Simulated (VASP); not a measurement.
# Co (Pm-3m) in VASP: notebook, part 2 of 2

VASP 6.6.1. The steps go on from the part before.

### Step 3. Single point, PBEsol (10.48 Å³/atom)

This run uses another cell than the first one, of 10.48 Å³/atom.

The input, INCAR:

```
ALGO = Normal
EDIFF = 1E-6
ENCUT = 690
GGA = PS
GGA_COMPAT = F
ISIF = 2
ISMEAR = -1
LASPH = T
LCHARG = F
LREAL = F
LWAVE = F
NBANDS = 14
NELM = 120
PREC = Accurate
SIGMA = 0.1
```

The input, KPOINTS:

```
k-points
0
Gamma
  16 16 16
```

The input, POSCAR:

```
Co
1.0
    2.1881732648      0.0000000000      0.0000000000
    0.0000000000      2.1881732648      0.0000000000
    0.0000000000      0.0000000000      2.1881732648
Co
1
Direct
    0.0000000000      0.0000000000      0.0000000000
```

Potentials or basis: VASP PAW PBE potentials, release 64 (Co_sv).

On the command line:

```console
$ cat potpaw_PBE.64/Co_sv/POTCAR > POTCAR
$ mpirun -np 1 vasp_std > vasp.out
```

OUTCAR:

```text
EDIFF = 1E-6
   ENCUT = 690
   GGA = PS
   ISIF = 2
   ISMEAR = -1
   LASPH = T
   LREAL = F
   NELM = 120
   PREC = Accurate

 ion  position               nearest neighbor table
   1  0.000  0.000  0.000-

  LATTYP: Found a simple cubic cell.
 ALAT       =     2.1881732648

  Lattice vectors:

 A1 = (   2.1881732648,   0.0000000000,   0.0000000000)
 A2 = (   0.0000000000,   2.1881732648,   0.0000000000)
 A3 = (   0.0000000000,   0.0000000000,   2.1881732648)

[... 585 lines left out ...]
     14      40.3450      0.00000

 [... further k-points ...]

------------------------ aborting loop because EDIFF is reached ----------------------------------------

  FORCE on cell =-STRESS in cart. coord.  units (eV):
  Direction    XX          YY          ZZ          XY          YZ          ZX
  --------------------------------------------------------------------------------------
  -------------------------------------------------------------------------------------
  Total        1.3060210      1.3060210      1.3060210     -0.0000000     -0.0000000     -0.0000000
  in kB      199.7172720    199.7172720    199.7172720     -0.0000000     -0.0000000     -0.0000000
  external PRESSURE =     199.7172720 kB  Pullay stress =       0.0000000 kB

 VOLUME and BASIS-vectors are now :
 -----------------------------------------------------------------------------
  energy-cutoff  :      690.00
  volume of cell :       10.48
      direct lattice vectors                 reciprocal lattice vectors
     2.188173265  0.000000000  0.000000000     0.457002202  0.000000000  0.000000000
     0.000000000  2.188173265  0.000000000     0.000000000  0.457002202  0.000000000
     0.000000000  0.000000000  2.188173265     0.000000000  0.000000000  0.457002202

 POSITION                                       TOTAL-FORCE (eV/Angst)
 -----------------------------------------------------------------------------------
      0.00000      0.00000      0.00000         0.000000      0.000000      0.000000
 -----------------------------------------------------------------------------------
    total drift:                               -0.000000      0.000000      0.000000

  FREE ENERGIE OF THE ION-ELECTRON SYSTEM (eV)
  ---------------------------------------------------
  free  energy   TOTEN  =        -6.7318017260 eV

  energy  without entropy=       -6.6517792696  energy(sigma->0) =       -6.69179050
```

Wall time 26 s (1 thread of Intel Xeon Platinum 8259CL at 2.50GHz (Skylake/Cascade Lake), shared host); peak memory 0.15 GiB.

What came out:

```yaml
Free_energy: -6.7318 eV
Pressure: 20.0 GPa
Band_gap_on_the_k_mesh: zero (an odd number of electrons rules out a gap without spin polarisation)
```

Caveat: the cell stands under pressure; the PAW data sets were made with another functional, which shifts forces and pressure a little; the run has no spin polarisation. Spin polarisation is off, so any magnetic state and its effect on volume and gap are missing.

### Step 4. Single point, PBEsol

This run uses another cell than the first one, of 11.39 Å³/atom.

The input, INCAR:

```
PREC = Accurate
ENCUT = 690
EDIFF = 1E-6
ISMEAR = -1
SIGMA = 0.1
LREAL = False
LASPH = True
NELM = 120
ALGO = Normal
ISIF = 2
LWAVE = False
LCHARG = True
GGA = PS
LELF = True
LVHAR = True
NBANDS = 14
GGA_COMPAT = False
```

The input, KPOINTS:

```
regular mesh
0
Gamma
  14 14 14
```

The input, POSCAR:

```
Co
1.0
    2.2498441333      0.0000000000      0.0000000000
    0.0000000000      2.2498441333      0.0000000000
    0.0000000000      0.0000000000      2.2498441333
Co
1
Direct
    0.0000000000      0.0000000000      0.0000000000
```

On the command line:

```console
$ cat potpaw_PBE.64/Co_sv/POTCAR > POTCAR
$ mpirun -np 1 vasp_std > vasp.out
```

Run time: 30 s. Hardware: 1 thread of Intel Xeon Platinum 8259CL at 2.50GHz (Skylake/Cascade Lake), shared host; peak memory 0.14 GiB.

Results (log left out):

| Property | Result |
| --- | --- |
| Free energy | -6.7879 eV |
| Pressure | -1.1 GPa |
| Band gap on the k mesh | zero (an odd number of electrons rules out a gap without spin polarisation) |

Levels at points of the mesh, in eV from the Fermi level:
```csv
k point,band 6,band 7,band 8,band 9,band 10,band 11
"(0.00, 0.00, 0.00)",-3.85,-3.85,0.53,0.53,0.53,20.67
"(0.50, 0.00, 0.00)",-3.27,-1.36,-0.90,-0.90,0.65,5.09
"(0.50, 0.50, 0.00)",-2.77,-0.60,-0.60,1.49,5.62,5.62
"(0.50, 0.50, 0.50)",-3.49,-3.49,1.57,1.57,13.18,13.18
```

Caveat: the PAW data sets were made with another functional, which shifts forces and pressure a little; the run has no spin polarisation.

### Step 5. Single point, PBEsol (11.39 Å³/atom)

This run uses another cell than the first one, of 11.39 Å³/atom.

The input, INCAR:

```
SYSTEM = Co
PREC = Accurate
ENCUT = 690
EDIFF = 1E-6
ISMEAR = -1
SIGMA = 0.1
LREAL = .FALSE.
LASPH = .TRUE.
NELM = 120
ALGO = Normal
ISIF = 2
LWAVE = .FALSE.
LCHARG = .FALSE.
GGA = PS
NBANDS = 14
GGA_COMPAT = .FALSE.
```

The input, KPOINTS:

```
regular mesh
0
G
  16 16 16
  0 0 0
```

POSCAR is that of step 4.

On the command line:

```console
$ cat potpaw_PBE.64/Co_sv/POTCAR > POTCAR
$ mpirun -np 1 vasp_std > vasp.out
```

Wall time 22 s (1 thread of Intel Xeon Platinum 8259CL at 2.50GHz (Skylake/Cascade Lake), shared host); peak memory 0.15 GiB.

Results (log left out):

```
Free energy            : -6.7866 eV
Pressure               : -1.0 GPa
Band gap on the k mesh : zero (an odd number of electrons rules out a gap without spin polarisation)
```

Levels at points of the mesh, in eV from the Fermi level:
```
           k point  band 4  band 5  band 6  band 7  band 8  band 9  band 10  band 11  band 12  band 13
(0.00, 0.00, 0.00)  -57.85   -8.58   -3.85   -3.85    0.53    0.53     0.53    20.68    20.68    20.68
(0.50, 0.00, 0.00)  -57.81   -4.10   -3.26   -1.36   -0.90   -0.90     0.66     5.10    24.59    27.83
(0.50, 0.50, 0.00)  -57.77   -4.76   -2.76   -0.60   -0.60    1.50     5.62     5.62    12.25    13.71
(0.50, 0.50, 0.50)  -58.22   -3.49   -3.49   -3.49    1.57    1.57    13.18    13.18    13.18    13.47
```

Caveat: the PAW data sets were made with another functional, which shifts forces and pressure a little; the run has no spin polarisation. Spin polarisation is off, so any magnetic state and its effect on volume and gap are missing.

### Step 6. Single point, PBEsol (10.93 Å³/atom)

This run uses another cell than the first one, of 10.93 Å³/atom.

The input, INCAR:

```
ALGO = Normal
EDIFF = 1E-6
ENCUT = 690
GGA = PS
GGA_COMPAT = F
ISIF = 2
ISMEAR = -1
LASPH = T
LCHARG = T
LELF = T
LREAL = F
LVHAR = T
LWAVE = F
NBANDS = 14
NELM = 120
PREC = Accurate
SIGMA = 0.1
```

The input, KPOINTS:

```
k-points
0
Gamma
  16 16 16
```

The input, POSCAR:

```
Co
1.0
    2.2194371068      0.0000000000      0.0000000000
    0.0000000000      2.2194371068      0.0000000000
    0.0000000000      0.0000000000      2.2194371068
Co
1
Direct
    0.0000000000      0.0000000000      0.0000000000
```

Potentials or basis: VASP PAW PBE potentials, release 64 (Co_sv).

On the command line:

```console
$ cat potpaw_PBE.64/Co_sv/POTCAR > POTCAR
$ mpirun -np 1 vasp_std > vasp.out
```

Run time: 14 s. Hardware: 1 thread of AMD EPYC 9R45 (Zen 5), shared host; peak memory 0.12 GiB.

Results (log left out):

```
Free energy            : -6.7740 eV
Pressure               : 8.5 GPa
Band gap on the k mesh : zero (an odd number of electrons rules out a gap without spin polarisation)
```

Levels at points of the mesh, in eV from the Fermi level:
```
           k point  band 4  band 5  band 6  band 7  band 8  band 9  band 10  band 11  band 12  band 13
(0.00, 0.00, 0.00)  -57.89   -8.85   -4.07   -4.07    0.57    0.57     0.57    21.19    21.19    21.19
(0.50, 0.00, 0.00)  -57.84   -4.26   -3.45   -1.47   -0.96   -0.96     0.70     5.37    24.95    28.44
(0.50, 0.50, 0.00)  -57.80   -5.05   -2.90   -0.64   -0.64    1.59     5.77     5.77    12.54    14.35
(0.50, 0.50, 0.50)  -58.31   -3.71   -3.71   -3.71    1.67    1.67    13.54    13.65    13.65    13.65
```

Caveat: the cell stands under pressure; the PAW data sets were made with another functional, which shifts forces and pressure a little; the run has no spin polarisation. Spin polarisation is off, so any magnetic state and its effect on volume and gap are missing.

### Step 7. Overview

| task | cell | k mesh | gap on the mesh (eV) | pressure (GPa) |
| --- | --- | --- | --- | --- |
| relaxation of cell and atoms | relaxed from a = 2.287 Å, 1 atom | 14 × 14 × 14 | none | -0.1 |
| single point | a = 2.188 Å, 1 atom | 16 × 16 × 16 | none | 20.0 |
| single point | a = 2.250 Å, 1 atom | 14 × 14 × 14 | none | -1.1 |
| single point | a = 2.250 Å, 1 atom | 16 × 16 × 16 | none | -1.0 |
| single point | a = 2.219 Å, 1 atom | 16 × 16 × 16 | none | 8.5 |

Alike in all rows: level PBEsol; potentials or basis VASP PAW PBE potentials, release 64 (Co_sv); no spin polarisation; cutoff (eV) 690; smearing fermi-dirac 0.1 eV.

Caveats: the PAW data sets were made with another functional, which shifts forces and pressure a little; the run has no spin polarisation; the cell stands under pressure (at least some runs).

Absolute energies hang on the potentials; compare differences alone.
